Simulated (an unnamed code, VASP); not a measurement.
Two plane-wave programs on SnO

```
CELL_PARAMETERS angstrom
3.77591 0.00000 0.00000
0.00000 3.77591 0.00000
0.00000 0.00000 4.43669
ATOMIC_POSITIONS crystal
Sn 0.00000 0.50000 0.24253
Sn 0.50000 0.00000 0.75747
O 0.00000 0.00000 0.00000
O 0.50000 0.50000 0.00000
```

Alike in both runs: task single point; functional PBEsol; k mesh 12 × 12 × 10; occupations gaussian, width 0.15 eV; no spin polarisation.

|  | VASP | unnamed code |
| --- | --- | --- |
| version | VASP 6.6.1 | unnamed code |
| potentials or method | VASP PAW PBE potentials, release 64 (Sn_d, O) | scalar-relativistic, plane waves, PAW |
| plane-wave cutoff (eV) | 520 | 520 |
| valence electrons in the cell | 40 | 40 |

VASP gave:

* gap on the k mesh at the Fermi level (eV): none
* pressure (GPa): 8.8
* traceless stress, the component that is largest in VASP (GPa): 1.37
* rms of the force components (eV/Å): 0.610

Q: Which values does the unnamed code return?

A: gap on the k mesh at the Fermi level (eV): none; pressure (GPa): 8.4; traceless stress, the component that is largest in VASP (GPa): 1.42; rms of the force components (eV/Å): 0.567.

VASP's potentials were made for PBE, not for PBEsol. Atom by atom the forces differ by 0.044 eV/Å (rms over components). A gap of «none» marks a metal or a gap that the smearing closes.

How long it took:

|  | VASP | unnamed code |
| --- | --- | --- |
| wall time | not given | 21 s |
| run on | 1 core | 1 thread |
| processor | virtual AMD Turin | Intel Xeon Platinum 8259CL (Skylake/Cascade Lake) |
| launch command | `mpirun -np 1 vasp_std > vasp.out` | `dft run input.yaml --threads 1 --pin off --max-ram 2048MiB --backend cpu --events-out ev --progress --plain --runs-dir out` |

Each run was timed once on a shared host, so it is rough. A run may also have computed things that aren't shown. The unnamed code was a development build. These times show the scale of the cost.
